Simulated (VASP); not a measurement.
# TiSn2O6 (an interface model) in VASP: a series of runs, part 2 of 2

VASP 6.6.1. The steps go on from the part before.

## 3. Single point, PBEsol

This run uses another cell than the first one, of 11.91 Å³/atom.

File INCAR:

```
SYSTEM = TiSn2O6
PREC = Accurate
ENCUT = 520
EDIFF = 1E-6
ISMEAR = -1
SIGMA = 0.05
LREAL = .FALSE.
LASPH = .TRUE.
NELM = 120
ALGO = Normal
ISIF = 2
LWAVE = .FALSE.
LCHARG = .TRUE.
GGA = PS
LELF = .TRUE.
LVHAR = .TRUE.
NBANDS = 91
GGA_COMPAT = .FALSE.
```

File KPOINTS:

```
regular mesh
0
G
  5 5 1
  0 0 0
```

File POSCAR:

```
TiSn2O6
1.0
    4.7690460000      0.0000000000      0.0000000000
    0.0000000000      4.7690460000      0.0000000000
    0.0000000000      0.0000000000      9.4269320000
Sn Ti O
4 2 12
Direct
    0.0000000000      0.0000000000      0.0000000000
    0.0000000000      0.0000000000      0.3407370000
    0.5000000000      0.5000000000      0.1703680000
    0.5000000000      0.5000000000      0.5111050000
    0.0000000000      0.0000000000      0.6814730000
    0.5000000000      0.5000000000      0.8407370000
    0.3062740000      0.3062740000      0.0000000000
    0.3062740000      0.3062740000      0.3407370000
    0.3062740000      0.3062740000      0.6814730000
    0.6937260000      0.6937260000      0.0000000000
    0.6937260000      0.6937260000      0.3407370000
    0.6937260000      0.6937260000      0.6814730000
    0.1937260000      0.8062740000      0.1703680000
    0.1937260000      0.8062740000      0.5111050000
    0.1937260000      0.8062740000      0.8407370000
    0.8062740000      0.1937260000      0.1703680000
    0.8062740000      0.1937260000      0.5111050000
    0.8062740000      0.1937260000      0.8407370000
```

Potentials or basis: VASP PAW PBE potentials, release 64 (Sn_d, Ti_sv, O).

Command:

```bash
$ cat potpaw_PBE.64/Sn_d/POTCAR potpaw_PBE.64/Ti_sv/POTCAR potpaw_PBE.64/O/POTCAR > POTCAR
$ mpirun -np 1 vasp_std > vasp.out
```

OUTCAR:

```text
SYSTEM = TiSn2O6
   PREC = Accurate
   ENCUT = 520
   EDIFF = 1E-6
   ISMEAR = -1
   LREAL = .FALSE.
   LASPH = .TRUE.
   NELM = 120
   ISIF = 2
   GGA = PS

 ion  position               nearest neighbor table
   1  0.000  0.000  0.000-  15 1.99  18 1.99   7 2.07  10 2.07  16 2.07  13 2.07   5 3.00   2 3.21
                             3 3.74   3 3.74   3 3.74   3 3.74
   2  0.000  0.000  0.341-   8 2.07  11 2.07  14 2.07  17 2.07  16 2.07  13 2.07   5 3.21   1 3.21
                             4 3.74   4 3.74   4 3.74   4 3.74   3 3.74   3 3.74   3 3.74   3 3.74
   3  0.500  0.500  0.170-  13 2.07  16 2.07   7 2.07  10 2.07   8 2.07  11 2.07   6 3.11   4 3.21
                             1 3.74   1 3.74   1 3.74   1 3.74   2 3.74   2 3.74   2 3.74   2 3.74
   4  0.500  0.500  0.511-  14 2.07  17 2.07   9 2.07  12 2.07  11 2.07   8 2.07   6 3.11   3 3.21
                             2 3.74   2 3.74   2 3.74   2 3.74
   5  0.000  0.000  0.681-  15 1.99  18 1.99   9 2.07  12 2.07  17 2.07  14 2.07   1 3.00   2 3.21

   6  0.500  0.500  0.841-   7 1.99  10 1.99   9 1.99  12 1.99  15 2.07  18 2.07   3 3.11   4 3.11

   7  0.306  0.306  0.000-   6 1.99   1 2.07   3 2.07
   8  0.306  0.306  0.341-   2 2.07   4 2.07   3 2.07
   9  0.306  0.306  0.681-   6 1.99   5 2.07   4 2.07
  10  0.694  0.694  0.000-   6 1.99   1 2.07   3 2.07
  11  0.694  0.694  0.341-   2 2.07   4 2.07   3 2.07
  12  0.694  0.694  0.681-   6 1.99   5 2.07   4 2.07
  13  0.194  0.806  0.170-   3 2.07   1 2.07   2 2.07
  14  0.194  0.806  0.511-   4 2.07   5 2.07   2 2.07
  15  0.194  0.806  0.841-   1 1.99   5 1.99   6 2.07
  16  0.806  0.194  0.170-   3 2.07   1 2.07   2 2.07
  17  0.806  0.194  0.511-   4 2.07   5 2.07   2 2.07
  18  0.806  0.194  0.841-   1 1.99   5 1.99   6 2.07

  LATTYP: Found a simple tetragonal cell.
 ALAT       =     4.7690460000
 C/A-ratio  =     1.9766913550

  Lattice vectors:

 A1 = (   4.7690460000,   0.0000000000,   0.0000000000)
 A2 = (   0.0000000000,   4.7690460000,   0.0000000000)
 A3 = (   0.0000000000,   0.0000000000,   9.4269320000)

Analysis of symmetry for initial positions (statically):
=====================================================================
 Subroutine PRICEL returns:
 Original cell was already a primitive cell.

 Routine SETGRP: Setting up the symmetry group for a
 simple tetragonal supercell.

 Subroutine GETGRP returns: Found  4 space group operations
 (whereof  4 operations were pure point group operations)
 out of a pool of 16 trial point group operations.

The static configuration has the point symmetry C_2v.

Analysis of symmetry for dynamics (positions and initial velocities):
=====================================================================
 Subroutine PRICEL returns:
 Original cell was already a primitive cell.

 Routine SETGRP: Setting up the symmetry group for a
 simple tetragonal supercell.

 Subroutine GETGRP returns: Found  4 space group operations
 (whereof  4 operations were pure point group operations)
 out of a pool of 16 trial point group operations.

The dynamic configuration has the point symmetry C_2v.

 Subroutine INISYM returns: Found  4 space group operations
 (whereof  4 operations are pure point group operations),
 and found     1 'primitive' translations

----------------------------------------------------------------------------------------

                                     Primitive cell

  volume of cell :     214.4043

[... 86 lines left out ...]
   k-points           NKPTS =      9   k-points in BZ     NKDIM =      9   number of bands    NBANDS=     91
   number of dos      NEDOS =    301   number of ions     NIONS =     18
   total plane-waves  NPLWV =  90720
   dimension x,y,z NGX =    36 NGY =   36 NGZ =   70
   dimension x,y,z NGXF=    72 NGYF=   72 NGZF=  140
   ions per type =               4   2  12
   NGX,Y,Z   is equivalent  to a cutoff of  12.55, 12.55, 12.34 a.u.
   NGXF,Y,Z  is equivalent  to a cutoff of  25.10, 25.10, 24.69 a.u.
 SYSTEM =  TiSn2O6
   PREC   = accura    normal or accurate (medium, high low for compatibility)
   ISTART =      0    job   : 0-new  1-cont  2-samecut
   ICHARG =      2    charge: 1-file 2-atom 10-const
   ISPIN  =      1    spin polarized calculation?
   LNONCOLLINEAR =      F non collinear calculations
   LSORBIT =      F    spin-orbit coupling
   LASPH  =      T    aspherical Exc in radial PAW
   ENCUT  =  520.0 eV  38.22 Ry    6.18 a.u.   8.87  8.87 17.53*2*pi/ulx,y,z
   NELM   =    120;   NELMIN=  2; NELMDL= -5     # of ELM steps
   EDIFF  = 0.1E-05   stopping-criterion for ELM
   LREAL  =      F    real-space projection
   EDIFFG = 0.1E-04   stopping-criterion for IOM
   NSW    =      0    number of steps for IOM
   IBRION =     -1    ionic relax: 0-MD 1-quasi-New 2-CG
   NFREE  =      0    steps in history (QN), initial steepest desc. (CG)
   ISIF   =      2    stress and relaxation
   ISYM   =      2    0-nonsym 1-usesym 2-fastsym
   POTIM  = 0.5000    time-step for ionic-motion
   TEBEG  =    0.0;   TEEND  =   0.0 temperature during run
   PSTRESS=    0.0 pullay stress
   NELECT =     152.0000    total number of electrons
   NUPDOWN=      -1.0000    fix difference up-down
   EMIN   =  10.00;   EMAX   =-10.00  energy-range for DOS
   EFERMI =   0.00;   METHOD = LEGACY
   ISMEAR =    -1;   SIGMA  =   0.05  broadening in eV -4-tet -1-fermi 0-gaus
   EFERMI_NEDOS =   21; number of points for ismear=-14 and -15
   IALGO  =     38    algorithm
   IMIX   =      4    mixing-type and parameters
     AMIX     =   0.40;   BMIX     =  1.00
     AMIX_MAG =   1.60;   BMIX_MAG =  1.00
  volume/ion in A,a.u.               =      11.91        80.38
  Fermi-wavevector in a.u.,A,eV,Ry     =   1.459749  2.758526 28.992213  2.130868
  Thomas-Fermi vector in A             =   2.576280
   LORBIT       =      0    0 simple, 1 ext, 2 COOP (PROOUT), +10 PAW based schemes
   GGA     = PS    functional components
   LHFCALC =     F    Hartree Fock is set to
   AEXX    =    0.0000 exact exchange contribution
   IVDW    =     0    specifies the selected vdW correction
   LEPSILON=     F    determine dielectric tensor
   LRPA    =     F    only Hartree local field effects (RPA)
 non-spin polarized calculation
  energy-cutoff  :      520.00
  volume of cell :      214.40
 maximum number of plane-waves:      5795
   NGX = 17   NGY = 17   NGZ = 35

 number of electron     151.9999976 magnetization

 Free energy of the ion-electron system (eV)
  ---------------------------------------------------
  ext. energy  EPLUGINS =         0.00000000
  ---------------------------------------------------
  free energy    TOTEN  =      -134.39416884 eV

  energy without entropy =     -134.39416883  energy(sigma->0) =     -134.39416884

 E-fermi :   6.0470     XC(G=0): -11.3537

 val. band max:        5.1702279467   @ k =   0.0000   0.0000   0.0000
 cond. band min:       6.9414390134   @ k =   0.0000   0.0000   0.0000
 fundamental gap:      1.7712110666
 Fermi energy:         6.0470407421

 k-point     1 :       0.0000    0.0000    0.0000
  band No.  band energies     occupation
      1     -51.8816      2.00000
      2     -51.7240      2.00000
      3     -28.2414      2.00000
      4     -28.2025      2.00000
      5     -28.1073      2.00000
      6     -28.0957      2.00000
[... 808 lines left out ...]
     87      10.2630      0.00000
     88      10.5631      0.00000
 [bands above 88 left out]

------------------------ aborting loop because EDIFF is reached ----------------------------------------

  FORCE on cell =-STRESS in cart. coord.  units (eV):
  Direction    XX          YY          ZZ          XY          YZ          ZX
  --------------------------------------------------------------------------------------
  -------------------------------------------------------------------------------------
  Total       -6.8010048     -6.8010048     -3.3346939     -0.2270139      0.0000000      0.0000000
  in kB      -50.8218258    -50.8218258    -24.9191467     -1.6964057      0.0000000      0.0000000
  external PRESSURE =     -42.1875994 kB  Pullay stress =       0.0000000 kB

 VOLUME and BASIS-vectors are now :
 -----------------------------------------------------------------------------
  energy-cutoff  :      520.00
  volume of cell :      214.40
      direct lattice vectors                 reciprocal lattice vectors
     4.769046000  0.000000000  0.000000000     0.209685543  0.000000000  0.000000000
     0.000000000  4.769046000  0.000000000     0.000000000  0.209685543  0.000000000
     0.000000000  0.000000000  9.426932000     0.000000000  0.000000000  0.106079051

 POSITION                                       TOTAL-FORCE (eV/Angst)
 -----------------------------------------------------------------------------------
      0.00000      0.00000      0.00000        -0.000000      0.000000      1.786868
      0.00000      0.00000      3.21210        -0.000000      0.000000      0.166452
      2.38452      2.38452      1.60605        -0.000000      0.000000      0.280966
      2.38452      2.38452      4.81815        -0.000000      0.000000     -0.109852
      0.00000      0.00000      6.42420        -0.000000      0.000000     -0.600197
      2.38452      2.38452      7.92557        -0.000000      0.000000     -0.355802
[... 10 lines left out ...]
      3.84516      0.92389      4.81815         0.547755     -0.547755      0.986901
      3.84516      0.92389      7.92557        -0.559102      0.559102     -1.662416
 -----------------------------------------------------------------------------------
    total drift:                               -0.000000     -0.000000      0.001134

  FREE ENERGIE OF THE ION-ELECTRON SYSTEM (eV)
  ---------------------------------------------------
  free  energy   TOTEN  =      -134.3941688374 eV

  energy  without entropy=     -134.3941688332  energy(sigma->0) =     -134.39416884
```

Run time: 4.1 min. Hardware: 1 thread of Intel Xeon (Emerald Rapids), shared host; peak memory 0.36 GiB.

What came out:

| Item | Value |
| --- | --- |
| Free energy | -134.3942 eV |
| Pressure | -4.2 GPa |
| Largest force | 1.841 eV/Å |
| Band gap on the k mesh | 1.77 eV |

Forces on the atoms (eV/Å):
```
Sn   0.000  0.000  1.787
Sn   0.000  0.000  0.166
Sn   0.000  0.000  0.281
Sn   0.000  0.000 -0.110
Ti   0.000  0.000 -0.600
Ti   0.000  0.000 -0.356
O    0.544  0.544 -0.575
O   -0.079 -0.079 -0.007
O   -0.392 -0.392  0.682
O   -0.544 -0.544 -0.575
O    0.079  0.079 -0.007
O    0.392  0.392  0.682
O    0.094 -0.094 -0.009
O   -0.548  0.548  0.987
O    0.559 -0.559 -1.662
O   -0.094  0.094 -0.009
O    0.548 -0.548  0.987
O   -0.559  0.559 -1.662
```

Stress tensor (GPa, compression positive):
```
-5.08 -0.17  0.00
-0.17 -5.08  0.00
 0.00  0.00 -2.49
```

Levels at points of the mesh, in eV from the valence-band top:
```
           k point  band 74  band 75  band 76  band 77  band 78  band 79
(0.00, 0.00, 0.00)    -0.65    -0.61     0.00     1.77     1.85     2.22
```

Caveat: the k points lie up to 0.67 Å⁻¹ apart; the PAW data sets were made with another functional, which shifts forces and pressure a little; spin-orbit coupling is left out, which moves the levels of the heavy elements.
